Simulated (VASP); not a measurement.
Input of a VASP 6.6.1 run:

File INCAR:

```
PREC = Accurate ; ENCUT = 500
EDIFF = 1E-7 ; ISMEAR = -1
SIGMA = 0.05 ; LREAL = F
LASPH = T ; NELM = 200
ALGO = Normal ; ISIF = 3
LWAVE = F ; LCHARG = F
MAGMOM = 0 0 0 0 0 0 0 0 0 ; LORBIT = 11
LSORBIT = T ; GGA_COMPAT = F
LORBMOM = T ; LMAXMIX = 4
GGA = PS ; IVDW = 12
IBRION = 2 ; NSW = 80
EDIFFG = -0.005 ; NELMIN = 4
```

KPOINTS

```
regular mesh
0
Gamma
  7 7 4
```

POSCAR

```
TiS2
1.0
    3.1674202201      0.0000000000      0.0000000000
   -1.5837101100      2.7430663750      0.0000000000
    0.0000000000      0.0000000000      5.2867696815
Ti S
1 2
Direct
    0.0000000000      0.0000000000      0.0000000000
    0.6666666667      0.3333333333      0.7500000000
    0.3333333333      0.6666666667      0.2500000000
```

Potentials or basis: VASP PAW PBE potentials, release 64 (Ti_sv, S).

The run is started by

```bash
$ cat potpaw_PBE.64/Ti_sv/POTCAR potpaw_PBE.64/S/POTCAR > POTCAR
$ mpirun -np 1 vasp_ncl > vasp.out
```

What does it give for the dispersion energy per atom?

-0.382 eV.

Predict the relaxed volume.

16.72 Å³/atom.

Estimate the space group after relaxing (to 0.05 Å).

P-3m1 (No. 164).

Predict the net moment.

0.00 μB per cell.

Forces on the atoms (eV/Å):
```
Ti   0.000  0.000  0.000
S    0.000  0.000  0.004
S    0.000  0.000 -0.004
```

Caveat: the cell differs from its parent crystal (volume scaled by 0.8); the PAW data sets were made with another functional, which shifts forces and pressure a little. Zero-point motion and thermal expansion aren't in these numbers.

The PBEsol+D3(BJ) cell relaxation with spin-orbit coupling behind this (3 atoms in its input) took 18 min on one MPI rank of AMD EPYC 7R43 (Zen 3). The host was shared with other jobs.
